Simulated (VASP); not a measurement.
Wanted: the native input for a VASP 6.6.1 run.

```yaml
Task: single point
Functional: RPBE
Dispersion: D3(BJ)
Potentials_or_basis: VASP PAW PBE potentials, release 64 (Ti_sv)
Cutoff: 520 eV
k_mesh: 10 × 10 × 6
Occupations: fermi-dirac, width 0.05 eV
Spin: no spin polarisation
Dipole_correction: no
Further_INCAR_settings: ALGO = Normal; EDIFF = 1e-06; NBANDS = 19
```

The structure of Ti lies in POSCAR:

```
Ti
1.0
    2.6538615250      0.0000000000      0.0000000000
   -1.3269307625      2.2983114987      0.0000000000
    0.0000000000      0.0000000000      4.2656324251
Ti
2
Direct
    0.6666666667      0.3333333333      0.7500000000
    0.3333333333      0.6666666667      0.2500000000
```

The input as run:

INCAR

```
SYSTEM = Ti
PREC = Accurate
ENCUT = 520
EDIFF = 1E-6
ISMEAR = -1
SIGMA = 0.05
LREAL = .False.
LASPH = .True.
NELM = 60
ALGO = Normal
ISIF = 2
LWAVE = .False.
LCHARG = .True.
GGA = RP
IVDW = 12
LELF = .True.
LVHAR = .True.
NBANDS = 19
```

KPOINTS

```
regular mesh
0
Gamma
  10 10 6
  0 0 0
```

Potentials or basis: VASP PAW PBE potentials, release 64 (Ti_sv).

Run with:

```bash
$ cat potpaw_PBE.64/Ti_sv/POTCAR > POTCAR
$ mpirun -np 1 vasp_std > vasp.out
```

It gave:

The pressure is -1.0 GPa and the band gap on the k mesh is zero (bands 12 and 13 overlap by 1.18 eV). The dispersion energy per atom is -4.789 eV.

Caveat: the dispersion term is far too large for a dense solid, which distorts pressure and volume; the PAW data sets were made with another functional, which shifts forces and pressure a little.

Wall time 20 s on 1 thread of Intel(R) Xeon(R) Platinum 8259CL CPU @ 2.50GHz (Skylake/Cascade Lake), with other jobs on the host, peak memory 0.16 GiB.
